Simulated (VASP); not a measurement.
# MnO2 (P-3m1) in VASP: notebook, part 2 of 2

VASP 6.6.1. Earlier steps stand in the parts before.

## 3. Single point, PBE

This run uses another cell than the first one, of 10.84 Å³/atom.

Contents of INCAR:

```
  PREC = Accurate
  ENCUT = 520
  EDIFF = 1E-7
  ISMEAR = -1
  SIGMA = 0.05
  LREAL = F
  LASPH = T
  NELM = 80
  ALGO = Normal
  ISIF = 2
  LWAVE = F
  LCHARG = T
  GGA = PE
  LELF = T
  LVHAR = T
  NBANDS = 20
```

Contents of KPOINTS:

```
regular mesh
0
Gamma
  11 11 6
```

Contents of POSCAR:

```
MnO2
1.0
    2.8565781804      0.0000000000      0.0000000000
   -1.4282890902      2.4738692722      0.0000000000
    0.0000000000      0.0000000000      4.6013740589
Mn O
1 2
Direct
    0.0000000000      0.0000000000      0.5000000000
    0.3333333333      0.6666666667      0.7062925700
    0.6666666667      0.3333333333      0.2937074300
```

Potentials or basis: VASP PAW PBE potentials, release 64 (Mn_pv, O).

Run with:

```sh
$ cat potpaw_PBE.64/Mn_pv/POTCAR potpaw_PBE.64/O/POTCAR > POTCAR
$ mpirun -np 1 vasp_std > vasp.out
```

Wall time 35 s (1 thread of Intel Xeon Platinum 8375C at 2.90GHz (Ice Lake), shared host); peak memory 0.18 GiB.

The run converged. Its results:

| Item | Value |
| --- | --- |
| Free energy | -22.6494 eV |
| Pressure | -4.0 GPa |
| Largest force | 0.063 eV/Å |
| Band gap on the k mesh | zero (an odd number of electrons rules out a gap without spin polarisation) |

Forces in eV/Å, atoms in the order of the input:
```
Mn   0.000  0.000  0.000
O    0.000  0.000 -0.063
O    0.000  0.000  0.063
```

Stress tensor (GPa, compression positive):
```
-6.42  0.00  0.00
 0.00 -6.42  0.00
 0.00  0.00  0.99
```

Levels at points of the mesh, in eV from the Fermi level:
| k point | band 9 | band 10 | band 11 | band 12 | band 13 | band 14 | band 15 | band 16 | band 17 | band 18 |
| --- | --- | --- | --- | --- | --- | --- | --- | --- | --- | --- |
| (0.00, 0.00, 0.00) | -1.79 | -1.79 | -1.56 | -0.84 | -0.84 | 0.84 | 3.32 | 3.32 | 7.05 | 10.44 |
| (0.00, 0.00, 0.50) | -2.84 | -1.83 | -1.83 | -0.85 | -0.85 | 1.02 | 3.37 | 3.37 | 9.06 | 9.52 |

Caveat: the cell stands under tension; an odd number of electrons without spin polarisation forces a metal; a magnetic or distorted state may lie lower; the run has no spin polarisation; semilocal functionals often make such compounds metallic where correlation or magnetic order opens a gap, which also shifts bond lengths. Spin polarisation is off, so any magnetic state and its effect on volume and gap are missing.

## 4. Single point, PBE, collinear spin, ferromagnetic start

This run uses another cell than the first one, of 10.84 Å³/atom.

Contents of INCAR:

```
SYSTEM = MnO2
PREC = Accurate
ENCUT = 520
EDIFF = 1E-6
ISMEAR = -1
SIGMA = 0.05
LREAL = .False.
LASPH = .True.
NELM = 150
ALGO = Normal
ISIF = 2
LWAVE = .False.
LCHARG = .True.
ISPIN = 2
MAGMOM = -2.09 0 0
LORBIT = 11
LMAXMIX = 4
GGA = PE
LELF = .True.
LVHAR = .True.
NBANDS = 24
```

Contents of KPOINTS:

```
Automatic mesh
0
Gamma
  11 11 6
  0 0 0
```

POSCAR is that of step 3.

Potentials or basis: VASP PAW PBE potentials, release 64 (Mn_pv, O).

Run with:

```sh
$ cat potpaw_PBE.64/Mn_pv/POTCAR potpaw_PBE.64/O/POTCAR > POTCAR
$ mpirun -np 1 vasp_std > vasp.out
```

OUTCAR:

```text
SYSTEM = MnO2
   PREC = Accurate
   ENCUT = 520
   EDIFF = 1E-6
   ISMEAR = -1
   LREAL = .False.
   LASPH = .True.
   NELM = 150
   ISIF = 2
   ISPIN = 2
   LORBIT = 11
   GGA = PE

 ion  position               nearest neighbor table
   1  0.000  0.000  0.500-   2 1.90   3 1.90   3 1.90   2 1.90   3 1.90   2 1.90
   2  0.333  0.667  0.706-   1 1.90   1 1.90   1 1.90
   3  0.667  0.333  0.294-   1 1.90   1 1.90   1 1.90

  LATTYP: Found a hexagonal cell.
 ALAT       =     2.8565781804
 C/A-ratio  =     1.6107992739

  Lattice vectors:

 A1 = (   2.8565781804,   0.0000000000,   0.0000000000)
 A2 = (  -1.4282890902,   2.4738692722,   0.0000000000)
 A3 = (   0.0000000000,   0.0000000000,   4.6013740589)

Analysis of symmetry for initial positions (statically):
=====================================================================
 Subroutine PRICEL returns:
 Original cell was already a primitive cell.

[... 1492 lines left out ...]
     24      26.5541      0.00000

 [... further k-points ...]

------------------------ aborting loop because EDIFF is reached ----------------------------------------

  FORCE on cell =-STRESS in cart. coord.  units (eV):
  Direction    XX          YY          ZZ          XY          YZ          ZX
  --------------------------------------------------------------------------------------
  -------------------------------------------------------------------------------------
  Total        1.2537612      1.2537612      0.9958571      0.0000000      0.0000000      0.0000000
  in kB       61.7753195     61.7753195     49.0678684      0.0000000      0.0000000      0.0000000
  external PRESSURE =      57.5395025 kB  Pullay stress =       0.0000000 kB

 VOLUME and BASIS-vectors are now :
 -----------------------------------------------------------------------------
  energy-cutoff  :      520.00
  volume of cell :       32.52
      direct lattice vectors                 reciprocal lattice vectors
     2.856578180  0.000000000  0.000000000     0.350069187  0.202112539  0.000000000
    -1.428289090  2.473869272  0.000000000     0.000000000  0.404225078  0.000000000
     0.000000000  0.000000000  4.601374059     0.000000000  0.000000000  0.217326387

 POSITION                                       TOTAL-FORCE (eV/Angst)
 -----------------------------------------------------------------------------------
      0.00000      0.00000      2.30069        -0.000000      0.000000      0.000000
     -0.00000      1.64925      3.24992        -0.000000      0.000000      0.310279
      1.42829      0.82462      1.35146         0.000000     -0.000000     -0.310279
 -----------------------------------------------------------------------------------
    total drift:                               -0.000000      0.000000      0.000000

  FREE ENERGIE OF THE ION-ELECTRON SYSTEM (eV)
  ---------------------------------------------------
  free  energy   TOTEN  =       -23.8050861254 eV

  energy  without entropy=      -23.8050787009  energy(sigma->0) =      -23.80508241

 total charge

# of ion       s       p       d       tot
------------------------------------------
    1        0.356   6.468   4.924  11.748
    2        1.583   3.417   0.000   5.000
    3        1.583   3.417   0.000   5.000
--------------------------------------------------
tot          3.521  13.302   4.924  21.747

 magnetization (x)

# of ion       s       p       d       tot
------------------------------------------
    1       -0.031  -0.040  -2.763  -2.834
    2       -0.004  -0.041   0.000  -0.045
    3       -0.004  -0.041   0.000  -0.045
--------------------------------------------------
tot         -0.038  -0.121  -2.763  -2.923
```

OSZICAR:

```text
N       E                     dE             d eps       ncg     rms          rms(c)
DAV:   1     0.242825128880E+03    0.24283E+03   -0.14089E+04  8080   0.119E+03
DAV:   2    -0.166908685778E+02   -0.25952E+03   -0.24382E+03  8832   0.360E+02
DAV:   3    -0.310612574915E+02   -0.14370E+02   -0.14268E+02  9368   0.913E+01
DAV:   4    -0.311863493212E+02   -0.12509E+00   -0.12508E+00  8944   0.896E+00
DAV:   5    -0.311877219772E+02   -0.13727E-02   -0.13727E-02  9520   0.897E-01    0.309E+01
DAV:   6    -0.306626011865E+02    0.52512E+00   -0.98826E+01  9776   0.771E+01    0.422E+01
DAV:   7    -0.249315014160E+02    0.57311E+01   -0.10271E+02  9328   0.763E+01    0.141E+01
DAV:   8    -0.238346172937E+02    0.10969E+01   -0.34976E+00  9312   0.173E+01    0.448E+00
DAV:   9    -0.238015053304E+02    0.33112E-01   -0.48530E-01  9984   0.600E+00    0.200E+00
DAV:  10    -0.238052277828E+02   -0.37225E-02   -0.48146E-02  8264   0.152E+00    0.921E-01
DAV:  11    -0.238051320853E+02    0.95697E-04   -0.32759E-03  8472   0.479E-01    0.404E-01
DAV:  12    -0.238051397572E+02   -0.76719E-05   -0.54105E-04  8464   0.263E-01    0.128E-01
DAV:  13    -0.238050701061E+02    0.69651E-04   -0.50555E-04  9296   0.240E-01    0.320E-02
DAV:  14    -0.238050827229E+02   -0.12617E-04   -0.38094E-05  8384   0.510E-02    0.168E-02
DAV:  15    -0.238050861745E+02   -0.34516E-05   -0.52810E-06  8552   0.159E-02    0.963E-03
DAV:  16    -0.238050861254E+02    0.49066E-07   -0.18557E-06  6200   0.154E-02
   1 F= -.23805086E+02 E0= -.23805082E+02  d E =-.742447E-05  mag=    -3.0000
```

Run time: 73 s. Hardware: 1 thread of Intel Xeon Platinum 8375C at 2.90GHz (Ice Lake), shared host; peak memory 0.23 GiB.

Results:

```
Free energy                                           : -23.8051 eV
Pressure                                              : 5.8 GPa
Largest force                                         : 0.310 eV/Å
Band gap on the k mesh                                : 0.81 eV (least direct gap 0.87 eV)
Net moment                                            : -3.00 μB per cell
Site moments                                          : Mn -2.83; O -0.04 μB
Valence electrons inside the program's atomic spheres : Mn 11.75; O 5.00
```

Forces in eV/Å, atoms in the order of the input:
```
Mn   0.000  0.000  0.000
O    0.000  0.000  0.310
O    0.000  0.000 -0.310
```

Levels at points of the mesh, in eV from the valence-band top:
Spin up:
| k point | band 8 | band 9 | band 10 | band 11 | band 12 | band 13 | band 14 | band 15 |
| --- | --- | --- | --- | --- | --- | --- | --- | --- |
| (0.00, 0.00, 0.00) | -5.05 | -1.34 | -1.34 | -0.98 | 0.82 | 0.82 | 2.42 | 4.17 |
| (0.00, 0.00, 0.50) | -4.56 | -2.32 | -1.38 | -1.38 | 0.81 | 0.81 | 2.55 | 4.22 |
Spin down:
```
           k point  band 12  band 13  band 14  band 15  band 16  band 17
(0.00, 0.00, 0.00)    -1.40    -1.16    -0.38     2.89     2.89     7.15
(0.00, 0.00, 0.50)    -1.45    -1.45    -0.06     2.94     2.94     9.25
```

Caveat: the cell stands under pressure; an odd mesh through Γ misses points on the zone boundary, where band edges can lie; a cell with one magnetic atom can't hold antiferromagnetic order, which such compounds often take.

## 5. The runs side by side

```tsv
level	potentials or basis	spin	cell	cutoff (eV)	gap on the mesh (eV)	pressure (GPa)	moment (μB)	largest force (eV/Å)
RPBE+D4	VASP PAW PBE potentials, release 64 (Mn_sv, O)	collinear, ferromagnetic start	a = 2.873, b = 2.873, c = 4.454 Å, angles 90.0, 90.0, 120.0°, 3 atoms, atomic positions A	600	0.99	-1.5	3.00	0.02
PBE	VASP PAW PBE potentials, release 64 (Mn_pv, O)	off	a = 2.857, b = 2.857, c = 4.601 Å, angles 90.0, 90.0, 120.0°, 3 atoms, atomic positions B	520	none	-4.0	-	0.06
PBE	VASP PAW PBE potentials, release 64 (Mn_pv, O)	collinear, ferromagnetic start	a = 2.857, b = 2.857, c = 4.601 Å, angles 90.0, 90.0, 120.0°, 3 atoms, atomic positions B	520	0.81	5.8	3.00	0.31
```

Alike in all rows: task single point; k mesh 11 × 11 × 6; smearing fermi-dirac 0.05 eV.

Caveats: an odd mesh through Γ misses points on the zone boundary, where band edges can lie (at least some runs); a cell with one magnetic atom can't hold antiferromagnetic order, which such compounds often take (at least some runs); the PAW data sets were made with another functional, which shifts forces and pressure a little (at least some runs); the cell stands under tension (at least some runs); an odd number of electrons without spin polarisation forces a metal (at least some runs); a magnetic or distorted state may lie lower (at least some runs); semilocal functionals often make such compounds metallic where correlation or magnetic order opens a gap, which also shifts bond lengths (at least some runs).

Absolute energies hang on the potentials; compare differences alone.
